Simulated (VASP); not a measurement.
# Te2Pb (R3m) in VASP: single point with PBEsol

Aim: the single point of Te2Pb with PBEsol.

All numbers are computed with VASP 6.6.1; they aren't measurements. Logs are shortened: lines on timing, memory, paths and dates and some standing lists are left out, and cuts for length are marked.

## Step 1: The cell of the first run

Symmetry: R3m, No. 160, trigonal system. The conventional cell has a = 4.336 Å, b = 4.336 Å, c = 18.305 Å, α = 90.00°, β = 90.00°, γ = 120.00°. Within 4.4 Å of Pb (site symmetry 3m) lie 7 Te at 3.16 to 4.18 Å and 6 Pb at 4.34 Å. Te (site symmetry 3m) has 3 Pb at 3.20 Å and 10 Te at 3.33 to 4.34 Å within 4.4 Å. Within 4.4 Å of Te (site symmetry 3m) lie 4 Pb at 3.16 to 4.18 Å and 10 Te at 3.33 to 4.34 Å.

## Step 2: Single point, PBEsol

Contents of INCAR:

```
ALGO = Normal ; EDIFF = 1E-6
ENCUT = 500 ; GGA = PS
GGA_COMPAT = F ; ISIF = 2
ISMEAR = -1 ; LASPH = T
LCHARG = T ; LELF = T
LREAL = F ; LVHAR = T
LWAVE = F ; NBANDS = 20
NELM = 120 ; PREC = Accurate
SIGMA = 0.02
```

Contents of KPOINTS:

```
k-points
0
Gamma
  5 5 5
```

Contents of POSCAR:

```
Te2Pb
1.0
    2.1681873077      1.2518035258      6.1015457562
   -2.1681873077      1.2518035258      6.1015457562
    0.0000000000     -2.5036070515      6.1015457562
Pb Te
1 2
Direct
   -0.0012524152     -0.0012524152     -0.0012524152
    0.4407994832      0.4407994832      0.4407994832
    0.2271195988      0.2271195988      0.2271195988
```

Potentials or basis: VASP PAW PBE potentials, release 64 (Pb_d, Te).

On the command line:

```sh
$ cat potpaw_PBE.64/Pb_d/POTCAR potpaw_PBE.64/Te/POTCAR > POTCAR
$ mpirun -np 1 vasp_std > vasp.out
```

OUTCAR:

```text
EDIFF = 1E-6
   ENCUT = 500
   GGA = PS
   ISIF = 2
   ISMEAR = -1
   LASPH = T
   LREAL = F
   NELM = 120
   PREC = Accurate

 ion  position               nearest neighbor table
   1  0.999  0.999  0.999-   3 3.16   3 3.16   3 3.16   2 3.20   2 3.20   2 3.20
   2  0.441  0.441  0.441-   1 3.20   1 3.20   1 3.20   3 3.33   3 3.33   3 3.33
   3  0.227  0.227  0.227-   1 3.16   1 3.16   1 3.16   2 3.33   2 3.33   2 3.33

  LATTYP: Found a trigonal (rhomboedric) cell.
 ALAT       =     6.5952186380
 COS(alpha) =     0.7838450445

  Lattice vectors:

 A1 = (   2.1681873077,   1.2518035258,   6.1015457562)
 A2 = (  -2.1681873077,   1.2518035258,   6.1015457562)
 A3 = (   0.0000000000,  -2.5036070515,   6.1015457562)

Analysis of symmetry for initial positions (statically):
=====================================================================
 Subroutine PRICEL returns:
 Original cell was already a primitive cell.

 Routine SETGRP: Setting up the symmetry group for a
 trigonal (rhombohedral) supercell.

 Subroutine GETGRP returns: Found  6 space group operations
 (whereof  6 operations were pure point group operations)
 out of a pool of 12 trial point group operations.

The static configuration has the point symmetry C_3v.

Analysis of symmetry for dynamics (positions and initial velocities):
=====================================================================
 Subroutine PRICEL returns:
 Original cell was already a primitive cell.

 Routine SETGRP: Setting up the symmetry group for a
 trigonal (rhombohedral) supercell.

 Subroutine GETGRP returns: Found  6 space group operations
 (whereof  6 operations were pure point group operations)
 out of a pool of 12 trial point group operations.

The dynamic configuration has the point symmetry C_3v.

 Subroutine INISYM returns: Found  6 space group operations
 (whereof  6 operations are pure point group operations),
 and found     1 'primitive' translations

----------------------------------------------------------------------------------------

                                     Primitive cell

  volume of cell :      99.3629

  direct lattice vectors                    reciprocal lattice vectors
     2.168187308  1.251803526  6.101545756     0.230607383  0.133141234  0.054630965
    -2.168187308  1.251803526  6.101545756    -0.230607383  0.133141234  0.054630965
     0.000000000 -2.503607051  6.101545756     0.000000000 -0.266282469  0.054630965

  length of vectors
     6.595218638  6.595218638  6.595218638     0.271828798  0.271828798  0.271828798

  position of ions in fractional coordinates (direct lattice)
     0.998747585  0.998747585  0.998747585
     0.440799483  0.440799483  0.440799483
     0.227119599  0.227119599  0.227119599

  ion indices of the primitive-cell ions
   primitive index   ion index
                 1           1
                 2           2
                 3           3

----------------------------------------------------------------------------------------

 KPOINTS: k-points

Automatic generation of k-mesh.
 Grid dimensions read from file:
 generate k-points for:    5    5    5

 Generating k-lattice:

  Cartesian coordinates                     Fractional coordinates (reciprocal lattice)
     0.046121477  0.026628247  0.010926193     0.200000000  0.000000000  0.000000000
    -0.046121477  0.026628247  0.010926193     0.000000000  0.200000000  0.000000000
     0.000000000 -0.053256494  0.010926193     0.000000000  0.000000000  0.200000000

  Length of vectors
     0.054365760  0.054365760  0.054365760

  Shift w.r.t. Gamma in fractional coordinates (k-lattice)
     0.000000000  0.000000000  0.000000000

 Subroutine IBZKPT returns following result:
 ===========================================

 Found     19 irreducible k-points:

 Following reciprocal coordinates:
            Coordinates               Weight
  0.000000  0.000000  0.000000      1.000000
  0.200000  0.000000  0.000000      6.000000
  0.400000 -0.000000 -0.000000      6.000000
  0.200000  0.200000  0.000000      6.000000
  0.400000  0.200000 -0.000000     12.000000
 -0.400000  0.200000  0.000000     12.000000
[... 11 lines left out ...]
  0.400000  0.400000  0.400000      2.000000
 -0.400000  0.400000  0.400000      6.000000
   k-points           NKPTS =     19   k-points in BZ     NKDIM =     19   number of bands    NBANDS=     20
   number of dos      NEDOS =    301   number of ions     NIONS =      3
   total plane-waves  NPLWV = 110592
   dimension x,y,z NGX =    48 NGY =   48 NGZ =   48
   dimension x,y,z NGXF=    96 NGYF=   96 NGZF=   96
   ions per type =               1   2
   NGX,Y,Z   is equivalent  to a cutoff of  12.10, 12.10, 12.10 a.u.
   NGXF,Y,Z  is equivalent  to a cutoff of  24.20, 24.20, 24.20 a.u.
 SYSTEM =  unknown system
   PREC   = accura    normal or accurate (medium, high low for compatibility)
   ISTART =      0    job   : 0-new  1-cont  2-samecut
   ICHARG =      2    charge: 1-file 2-atom 10-const
   ISPIN  =      1    spin polarized calculation?
   LNONCOLLINEAR =      F non collinear calculations
   LSORBIT =      F    spin-orbit coupling
   LASPH  =      T    aspherical Exc in radial PAW
   ENCUT  =  500.0 eV  36.75 Ry    6.06 a.u.  12.02 12.02 12.02*2*pi/ulx,y,z
   NELM   =    120;   NELMIN=  2; NELMDL= -5     # of ELM steps
   EDIFF  = 0.1E-05   stopping-criterion for ELM
   LREAL  =      F    real-space projection
   EDIFFG = 0.1E-04   stopping-criterion for IOM
   NSW    =      0    number of steps for IOM
   IBRION =     -1    ionic relax: 0-MD 1-quasi-New 2-CG
   NFREE  =      0    steps in history (QN), initial steepest desc. (CG)
   ISIF   =      2    stress and relaxation
   ISYM   =      2    0-nonsym 1-usesym 2-fastsym
   POTIM  = 0.5000    time-step for ionic-motion
   TEBEG  =    0.0;   TEEND  =   0.0 temperature during run
   PSTRESS=    0.0 pullay stress
   NELECT =      26.0000    total number of electrons
   NUPDOWN=      -1.0000    fix difference up-down
   EMIN   =  10.00;   EMAX   =-10.00  energy-range for DOS
   EFERMI =   0.00;   METHOD = LEGACY
   ISMEAR =    -1;   SIGMA  =   0.02  broadening in eV -4-tet -1-fermi 0-gaus
   EFERMI_NEDOS =   21; number of points for ismear=-14 and -15
   IALGO  =     38    algorithm
   IMIX   =      4    mixing-type and parameters
     AMIX     =   0.40;   BMIX     =  1.00
     AMIX_MAG =   1.60;   BMIX_MAG =  1.00
  volume/ion in A,a.u.               =      33.12       223.51
  Fermi-wavevector in a.u.,A,eV,Ry     =   1.047107  1.978746 14.917890  1.096434
  Thomas-Fermi vector in A             =   2.181974
   LORBIT       =      0    0 simple, 1 ext, 2 COOP (PROOUT), +10 PAW based schemes
   GGA     = PS    functional components
   LHFCALC =     F    Hartree Fock is set to
   AEXX    =    0.0000 exact exchange contribution
   IVDW    =     0    specifies the selected vdW correction
   LEPSILON=     F    determine dielectric tensor
   LRPA    =     F    only Hartree local field effects (RPA)
 non-spin polarized calculation
  energy-cutoff  :      500.00
  volume of cell :       99.36
 maximum number of plane-waves:      2537
   NGX = 23   NGY = 23   NGZ = 23

 number of electron      25.9999999 magnetization

 Free energy of the ion-electron system (eV)
  ---------------------------------------------------
  ext. energy  EPLUGINS =         0.00000000
  ---------------------------------------------------
  free energy    TOTEN  =       -11.05997971 eV

  energy without entropy =      -11.05747749  energy(sigma->0) =      -11.05872860

 E-fermi :   5.7676     XC(G=0):  -9.4988

 val. band max:        5.7230903803   @ k =  -0.4000  -0.4000   0.2000
 cond. band min:       5.7871645449   @ k =  -0.4000   0.4000   0.4000
 fundamental gap:      0.0640741646
 Fermi energy:         5.7676343118

 k-point     1 :       0.0000    0.0000    0.0000
  band No.  band energies     occupation
      1     -10.8574      2.00000
      2     -10.8574      2.00000
      3     -10.8325      2.00000
      4     -10.8325      2.00000
      5     -10.8298      2.00000
      6      -6.9052      2.00000
[... 12 lines left out ...]
     19      12.0736      0.00000
     20      12.0736      0.00000

 k-point     2 :       0.2000    0.0000    0.0000
  band No.  band energies     occupation
      1     -10.8637      2.00000
      2     -10.8477      2.00000
      3     -10.8439      2.00000
      4     -10.8348      2.00000
      5     -10.8216      2.00000
      6      -6.5702      2.00000
[... 12 lines left out ...]
     19      12.5730      0.00000
     20      13.0678      0.00000

 k-point     3 :       0.4000   -0.0000   -0.0000
  band No.  band energies     occupation
      1     -10.8764      2.00000
      2     -10.8703      2.00000
      3     -10.8390      2.00000
      4     -10.8216      2.00000
      5     -10.8076      2.00000
      6      -5.7686      2.00000
[... 12 lines left out ...]
     19      13.3137      0.00000
     20      14.2147      0.00000

 k-point     4 :       0.2000    0.2000    0.0000
  band No.  band energies     occupation
      1     -10.8637      2.00000
      2     -10.8480      2.00000
      3     -10.8440      2.00000
      4     -10.8346      2.00000
      5     -10.8214      2.00000
      6      -6.5225      2.00000
[... 12 lines left out ...]
     19      12.4615      0.00000
     20      12.8453      0.00000

 k-point     5 :       0.4000    0.2000   -0.0000
  band No.  band energies     occupation
      1     -10.8678      2.00000
      2     -10.8623      2.00000
      3     -10.8409      2.00000
      4     -10.8343      2.00000
      5     -10.8093      2.00000
      6      -5.8887      2.00000
[... 12 lines left out ...]
     19      12.2227      0.00000
     20      12.7814      0.00000

 k-point     6 :      -0.4000    0.2000    0.0000
  band No.  band energies     occupation
      1     -10.8756      2.00000
      2     -10.8630      2.00000
      3     -10.8456      2.00000
      4     -10.8265      2.00000
      5     -10.8055      2.00000
      6      -5.3341      2.00000
[... 12 lines left out ...]
     19      13.3039      0.00000
     20      13.6111      0.00000

 k-point     7 :      -0.2000    0.2000    0.0000
  band No.  band energies     occupation
      1     -10.8676      2.00000
      2     -10.8620      2.00000
      3     -10.8410      2.00000
      4     -10.8343      2.00000
      5     -10.8097      2.00000
      6      -6.0070      2.00000
[... 12 lines left out ...]
     19      12.5212      0.00000
     20      13.5229      0.00000
[... 162 lines left out ...]
 k-point    15 :      -0.4000    0.4000    0.2000
  band No.  band energies     occupation
      1     -10.8683      2.00000
      2     -10.8628      2.00000
      3     -10.8407      2.00000
      4     -10.8343      2.00000
      5     -10.8088      2.00000
      6      -5.5708      2.00000
[... 12 lines left out ...]
     19      11.7083      0.00000
     20      13.2949      0.00000

 k-point    16 :      -0.2000    0.4000    0.2000
  band No.  band energies     occupation
      1     -10.8763      2.00000
      2     -10.8632      2.00000
      3     -10.8453      2.00000
      4     -10.8265      2.00000
      5     -10.8052      2.00000
      6      -5.1916      2.00000
[... 12 lines left out ...]
     19      13.1397      0.00000
     20      13.4379      0.00000

 k-point    17 :      -0.4000   -0.4000    0.2000
  band No.  band energies     occupation
      1     -10.8769      2.00000
      2     -10.8717      2.00000
      3     -10.8386      2.00000
      4     -10.8216      2.00000
      5     -10.8068      2.00000
      6      -5.2792      2.00000
[... 12 lines left out ...]
     19      13.1180      0.00000
     20      14.0450      0.00000

 k-point    18 :       0.4000    0.4000    0.4000
  band No.  band energies     occupation
      1     -10.8574      2.00000
      2     -10.8574      2.00000
      3     -10.8323      2.00000
      4     -10.8323      2.00000
      5     -10.8284      2.00000
      6      -6.3832      2.00000
[... 12 lines left out ...]
     19      12.1901      0.00000
     20      12.3594      0.00000

 k-point    19 :      -0.4000    0.4000    0.4000
  band No.  band energies     occupation
      1     -10.8636      2.00000
      2     -10.8486      2.00000
      3     -10.8440      2.00000
      4     -10.8346      2.00000
      5     -10.8203      2.00000
      6      -5.9677      2.00000
[... 12 lines left out ...]
     19      11.5872      0.00000
     20      12.8032      0.00000

------------------------ aborting loop because EDIFF is reached ----------------------------------------

  FORCE on cell =-STRESS in cart. coord.  units (eV):
  Direction    XX          YY          ZZ          XY          YZ          ZX
  --------------------------------------------------------------------------------------
  -------------------------------------------------------------------------------------
  Total       -0.5626010     -0.5626010     -0.5168524      0.0000000     -0.0000000      0.0000000
  in kB       -9.0716654     -9.0716654     -8.3339910      0.0000000     -0.0000000      0.0000000
  external PRESSURE =      -8.8257739 kB  Pullay stress =       0.0000000 kB

 VOLUME and BASIS-vectors are now :
 -----------------------------------------------------------------------------
  energy-cutoff  :      500.00
  volume of cell :       99.36
      direct lattice vectors                 reciprocal lattice vectors
     2.168187308  1.251803526  6.101545756     0.230607383  0.133141234  0.054630965
    -2.168187308  1.251803526  6.101545756    -0.230607383  0.133141234  0.054630965
     0.000000000 -2.503607051  6.101545756     0.000000000 -0.266282469  0.054630965

 POSITION                                       TOTAL-FORCE (eV/Angst)
 -----------------------------------------------------------------------------------
      0.00000      0.00000     18.28171         0.000000      0.000000      0.031350
      0.00000      0.00000      8.06867         0.000000      0.000000      0.053071
      0.00000      0.00000      4.15734         0.000000     -0.000000     -0.084421
 -----------------------------------------------------------------------------------
    total drift:                                0.000000      0.000000      0.000001

  FREE ENERGIE OF THE ION-ELECTRON SYSTEM (eV)
  ---------------------------------------------------
  free  energy   TOTEN  =       -11.0599797066 eV

  energy  without entropy=      -11.0574774869  energy(sigma->0) =      -11.05872860
```

Wall time 65 s (1 thread of Intel Xeon 8481C, shared host); peak memory 0.32 GiB.

Results:

| Property | Result |
| --- | --- |
| Free energy | -11.0600 eV |
| Pressure | -0.9 GPa |
| Largest force | 0.084 eV/Å |

Forces on the atoms (eV/Å):
```
Pb   0.000  0.000  0.031
Te   0.000  0.000  0.053
Te   0.000  0.000 -0.084
```

Caveat: this odd mesh misses L, so gap, dielectric constants and Born charges aren't listed; the PAW data sets were made with another functional, which shifts forces and pressure a little; spin-orbit coupling is left out, which moves the levels of the heavy elements.
